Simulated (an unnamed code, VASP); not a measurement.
**One calculation of LaN, two programs**

```xyz
4
Lattice="4.1362 0.0000 0.0000 -2.0681 3.5821 0.0000 0.0000 0.0000 5.9226" Properties=species:S:1:pos:R:3 pbc="T T T"
La   -0.1323    2.3591    5.8544
La    2.0034    1.0945    3.0031
N     0.0804    2.4699    2.3866
N     2.1187    1.1977    5.3214
```

Alike in both runs: task single point; functional LDA; k mesh 6 × 6 × 4; no spin polarisation.

```csv
,VASP,unnamed code
version,VASP 6.6.1,unnamed code
potentials or method,"VASP PAW LDA potentials, release 64 (La, N), cutoff 520 eV","plane waves, PAW"
occupations,"gaussian, width 0.01 eV",fixed
valence electrons in the cell,32,32
```

```csv
,VASP,unnamed code,unnamed code less VASP
rms of the force components (eV/Å),0.791,0.791,+0.0001
```

LDA's correlation is that of Perdew and Zunger in VASP and of Perdew and Wang (1992) in the unnamed code. Atom by atom the forces differ by 0.001 eV/Å (rms over components).

Neither program's run includes spin-orbit coupling.
